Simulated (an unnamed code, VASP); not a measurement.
## One calculation of GaN, two programs

Contents of POSCAR:

```
GaN
1.0
    0.0000000000      2.2489525415      2.2489525415
    2.2253385398      0.0000000000      2.2489525415
    2.2253385398      2.2489525415      0.0000000000
Ga N
1 1
Direct
    0.0000000000      0.0000000000      0.0000000000
    0.2500000000      0.2500000000      0.2500000000
```

File INCAR.step1:

```
SYSTEM = GaN
PREC = Accurate
ENCUT = 520
EDIFF = 1E-5
ISMEAR = 0
SIGMA = 0.01
LREAL = .FALSE.
LASPH = .TRUE.
NELM = 80
ALGO = Normal
ISIF = 2
LWAVE = .TRUE.
LCHARG = .FALSE.
GGA = PE
NBANDS = 16
```

The input INCAR.step2:

```
SYSTEM = GaN
PREC = Accurate
ENCUT = 520
EDIFF = 1E-6
ISMEAR = 0
SIGMA = 0.01
LREAL = .FALSE.
LASPH = .TRUE.
NELM = 80
ALGO = Normal
ISIF = 2
LWAVE = .FALSE.
LCHARG = .FALSE.
GGA = PE
LHFCALC = .TRUE.
HFSCREEN = 0.2079
PRECFOCK = Normal
ISTART = 1
NBANDS = 16
```

The input KPOINTS:

```
regular mesh
0
G
  6 6 6
  0 0 0
```

Input for the unnamed code:

```yaml
crystal:
  lattice:
    - [0.0, 2.2489525415, 2.2489525415]
    - [2.2253385398, 0.0, 2.2489525415]
    - [2.2253385398, 2.2489525415, 0.0]
  atoms:
    - { symbol: Ga, position: [0.0, 0.0, 0.0] }
    - { symbol: "N", position: [0.25, 0.25, 0.25] }
kpoints:
  mp_grid: { grid: [6, 6, 6] }
  band_path:
    path:
      - [0.0, 0.0, 0.0]
      - [-0.5, -0.5, 0.0]
      - [-0.375, -0.375, 0.25]
      - [-0.375, 0.0, 0.375]
      - [0.0, 0.0, 0.5]
      - [-0.5, -0.25, 0.25]
    npoints: 1
hamiltonian:
  xc: hse06
scf:
  occupations: { method: fixed }
  n_extra_bands: 4
output:
  forces: true
  stress: true
  eigenvalues: true
```

Change from the starting cell: uniaxial_x strain -1.1%.

Alike in both runs: task single point; functional HSE06; k mesh 6 × 6 × 6; no spin polarisation.

```csv
,VASP,unnamed code
version,VASP 6.6.1,unnamed code
potentials or method,"VASP PAW PBE potentials, release 64 (Ga_d, N)","plane waves, PAW"
plane-wave cutoff (eV),520,420
occupations,"gaussian, width 0.01 eV",fixed
valence electrons in the cell,18,18
```

```csv
,VASP,unnamed code,unnamed code less VASP
gap on the k mesh at the Fermi level (eV),3.07,3.05,-0.018
pressure (GPa),2.0,2.1,+0.08
"traceless stress, the component that is largest in VASP (GPa)",0.92,0.91,-0.008
```

The unnamed code's warnings: stress exchange threshold loose, stress scf threshold loose.
